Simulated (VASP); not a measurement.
# Er (P6_3/mmc) in VASP: single point with PBEsol

Aim: the single point of Er with PBEsol.

Program: VASP 6.6.1. These are calculated values, not measurements. Logs are shortened: lines on timing, memory, paths and dates and some standing lists are left out, and cuts for length are marked.

## Step 1: The cell of the first run

Symmetry: P6_3/mmc, No. 194, hexagonal system. The conventional cell has a = 3.510 Å, b = 3.510 Å, c = 5.697 Å, α = 90.00°, β = 90.00°, γ = 120.00°. Er (site symmetry -6m2) has 12 Er at 3.50 to 3.51 Å within 4.6 Å.

## Step 2: Single point, PBEsol, collinear spin, ferromagnetic start

Contents of INCAR:

```
PREC = Accurate
ENCUT = 520
EDIFF = 1E-6
ISMEAR = 0
SIGMA = 0.05
LREAL = False
LASPH = True
NELM = 150
ALGO = Normal
ISIF = 2
LWAVE = False
LCHARG = False
ISPIN = 2
MAGMOM = 3 3
LORBIT = 11
LMAXMIX = 6
GGA = PS
NBANDS = 33
```

Contents of KPOINTS:

```
Automatic mesh
0
Gamma
  14 14 8
```

Contents of POSCAR:

```
Er
1.0
    3.5096668595      0.0000000000      0.0000000000
   -1.7548334298      3.0394606592      0.0000000000
    0.0000000000      0.0000000000      5.6965101157
Er
2
Direct
    0.3333333333      0.6666666667      0.7500000000
    0.6666666667      0.3333333333      0.2500000000
```

Potentials or basis: VASP PAW PBE potentials, release 64 (Er).

On the command line:

```
> cat potpaw_PBE.64/Er/POTCAR > POTCAR
> mpirun -np 1 vasp_std > vasp.out
```

OUTCAR:

```text
PREC = Accurate
   ENCUT = 520
   EDIFF = 1E-6
   ISMEAR = 0
   LREAL = False
   LASPH = True
   NELM = 150
   ISIF = 2
   ISPIN = 2
   LORBIT = 11
   GGA = PS

 ion  position               nearest neighbor table
   1  0.333  0.667  0.750-   2 3.50   2 3.50   2 3.50   2 3.50   2 3.50   2 3.50
   2  0.667  0.333  0.250-   1 3.50   1 3.50   1 3.50   1 3.50   1 3.50   1 3.50

  LATTYP: Found a hexagonal cell.
 ALAT       =     3.5096668595
 C/A-ratio  =     1.6230914055

  Lattice vectors:

 A1 = (   3.5096668595,   0.0000000000,   0.0000000000)
 A2 = (  -1.7548334298,   3.0394606592,   0.0000000000)
 A3 = (   0.0000000000,   0.0000000000,   5.6965101157)

Analysis of symmetry for initial positions (statically):
=====================================================================
 Subroutine PRICEL returns:
 Original cell was already a primitive cell.

 Routine SETGRP: Setting up the symmetry group for a
 hexagonal supercell.

 Subroutine GETGRP returns: Found 24 space group operations
 (whereof 12 operations were pure point group operations)
 out of a pool of 24 trial point group operations.

The static configuration has the point symmetry D_3d.
 The point group associated with its full space group is D_6h.

Analysis of symmetry for dynamics (positions and initial velocities):
=====================================================================
 Subroutine PRICEL returns:
 Original cell was already a primitive cell.

 Routine SETGRP: Setting up the symmetry group for a
 hexagonal supercell.

 Subroutine GETGRP returns: Found 24 space group operations
 (whereof 12 operations were pure point group operations)
 out of a pool of 24 trial point group operations.

The dynamic configuration has the point symmetry D_3d.
 The point group associated with its full space group is D_6h.

Analysis of structural, dynamic, and magnetic symmetry:
=====================================================================
 Subroutine PRICEL returns:
 Original cell was already a primitive cell.

 Routine SETGRP: Setting up the symmetry group for a
 hexagonal supercell.

 Subroutine GETGRP returns: Found 24 space group operations
 (whereof 12 operations were pure point group operations)
 out of a pool of 24 trial point group operations.

The overall configuration has the point symmetry D_3d.
 The point group associated with its full space group is D_6h.

 Subroutine INISYM returns: Found 24 space group operations
 (whereof 12 operations are pure point group operations),
[... 119 lines left out ...]
  Thomas-Fermi vector in A             =   2.585363
   LORBIT       =     11    0 simple, 1 ext, 2 COOP (PROOUT), +10 PAW based schemes
   GGA     = PS    functional components
   LHFCALC =     F    Hartree Fock is set to
   AEXX    =    0.0000 exact exchange contribution
   IVDW    =     0    specifies the selected vdW correction
   LEPSILON=     F    determine dielectric tensor
   LRPA    =     F    only Hartree local field effects (RPA)
 spin polarized calculation
 Gauss-broadening in eV      SIGMA  =   0.05
  energy-cutoff  :      520.00
  volume of cell :       60.77
 maximum number of plane-waves:      1673
 NGX is ok and might be reduce to    28

 number of electron      44.0000001 magnetization       4.4691442

 Free energy of the ion-electron system (eV)
  ---------------------------------------------------
  ext. energy  EPLUGINS =         0.00000000
  ---------------------------------------------------
  free energy    TOTEN  =       -10.56219312 eV

  energy without entropy =      -10.53288598  energy(sigma->0) =      -10.54753955

 E-fermi :   2.3317     XC(G=0): -10.3772

 val. band max:        2.3311130031   @ k =   0.2143   0.0000   0.1250
 cond. band min:       2.3323330818   @ k =   0.2143   0.0714   0.0000
 fundamental gap:      0.0012200786
 Fermi energy:         2.3317107773

 spin component 1

 k-point     1 :       0.0000    0.0000    0.0000
  band No.  band energies     occupation
      1     -46.9411      1.00000
      2     -46.8913      1.00000
      3     -21.3923      1.00000
      4     -20.7915      1.00000
      5     -20.7915      1.00000
      6     -20.7135      1.00000
[... 853 lines left out ...]
     32       8.7792      0.00000
     33       8.7970      0.00000

 [... further k-points ...]

 spin component 2

 k-point     1 :       0.0000    0.0000    0.0000
  band No.  band energies     occupation
      1     -45.9169      1.00000
      2     -45.8619      1.00000
      3     -20.7297      1.00000
      4     -20.0904      1.00000
      5     -20.0904      1.00000
      6     -19.9913      1.00000
[... 853 lines left out ...]
     32       8.9389      0.00000
     33       9.0278      0.00000

 [... further k-points ...]

------------------------ aborting loop because EDIFF is reached ----------------------------------------

  FORCE on cell =-STRESS in cart. coord.  units (eV):
  Direction    XX          YY          ZZ          XY          YZ          ZX
  --------------------------------------------------------------------------------------
  -------------------------------------------------------------------------------------
  Total       -0.0466850     -0.0466850     -0.0674985      0.0000000     -0.0000000      0.0000000
  in kB       -1.2308821     -1.2308821     -1.7796458      0.0000000     -0.0000000      0.0000000
  external PRESSURE =      -1.4138033 kB  Pullay stress =       0.0000000 kB

 VOLUME and BASIS-vectors are now :
 -----------------------------------------------------------------------------
  energy-cutoff  :      520.00
  volume of cell :       60.77
      direct lattice vectors                 reciprocal lattice vectors
     3.509666859  0.000000000  0.000000000     0.284927328  0.164502869  0.000000000
    -1.754833430  3.039460659  0.000000000     0.000000000  0.329005739  0.000000000
     0.000000000  0.000000000  5.696510116     0.000000000  0.000000000  0.175546076

 POSITION                                       TOTAL-FORCE (eV/Angst)
 -----------------------------------------------------------------------------------
     -0.00000      2.02631      4.27238         0.000000      0.000000      0.000000
      1.75483      1.01315      1.42413        -0.000000      0.000000      0.000000
 -----------------------------------------------------------------------------------
    total drift:                               -0.000000      0.000000     -0.000000

  FREE ENERGIE OF THE ION-ELECTRON SYSTEM (eV)
  ---------------------------------------------------
  free  energy   TOTEN  =       -10.5621931158 eV

  energy  without entropy=      -10.5328859767  energy(sigma->0) =      -10.54753955

 total charge

# of ion       s       p       d       f       tot
--------------------------------------------------
    1        2.141   5.740   0.397  11.369  19.647
    2        2.141   5.740   0.397  11.369  19.647
--------------------------------------------------
tot          4.282  11.480   0.795  22.737  39.294

 magnetization (x)

# of ion       s       p       d       f       tot
--------------------------------------------------
    1        0.002  -0.028  -0.036   2.415   2.352
    2        0.002  -0.028  -0.036   2.415   2.352
--------------------------------------------------
tot          0.004  -0.056  -0.073   4.829   4.705
```

OSZICAR:

```text
N       E                     dE             d eps       ncg     rms          rms(c)
DAV:   1     0.411288037665E+03    0.41129E+03   -0.12775E+04 23810   0.776E+03
DAV:   2     0.915209433918E+02   -0.31977E+03   -0.27980E+03 26520   0.103E+03
DAV:   3     0.914406944872E+01   -0.82377E+02   -0.78617E+02 24937   0.256E+02
[... 29 lines left out ...]
DAV:  33    -0.105621779296E+02   -0.60057E-04   -0.16809E-04 25256   0.229E-01    0.153E-01
DAV:  34    -0.105621824044E+02   -0.44748E-05   -0.46589E-05 30103   0.930E-02    0.110E-01
DAV:  35    -0.105621960804E+02   -0.13676E-04   -0.12508E-05 22204   0.767E-02    0.202E-01
DAV:  36    -0.105621952214E+02    0.85900E-06   -0.11603E-05 20355   0.450E-02    0.156E-01
DAV:  37    -0.105621930071E+02    0.22143E-05   -0.28200E-06 12445   0.394E-02    0.709E-02
DAV:  38    -0.105621931158E+02   -0.10868E-06   -0.14800E-06 14137   0.221E-02
   1 F= -.10562193E+02 E0= -.10547540E+02  d E =-.293071E-01  mag=     4.4683
```

It took 22 min on 1 thread of Intel Xeon Platinum 8488C (Sapphire Rapids), shared host; peak memory 0.48 GiB.

Results:

```
Free energy                                           : -10.5622 eV
Pressure                                              : -0.1 GPa
Net moment                                            : 4.47 μB per cell
Site moments                                          : Er +2.35 μB
Valence electrons inside the program's atomic spheres : Er 19.65
```

Caveat: the magnetic or orbital state may not be the lowest; the PAW data sets were made with another functional, which shifts forces and pressure a little; spin-orbit coupling is left out, which moves the levels of the heavy elements; semilocal functionals describe open f shells poorly, which spoils levels, moments and volumes.
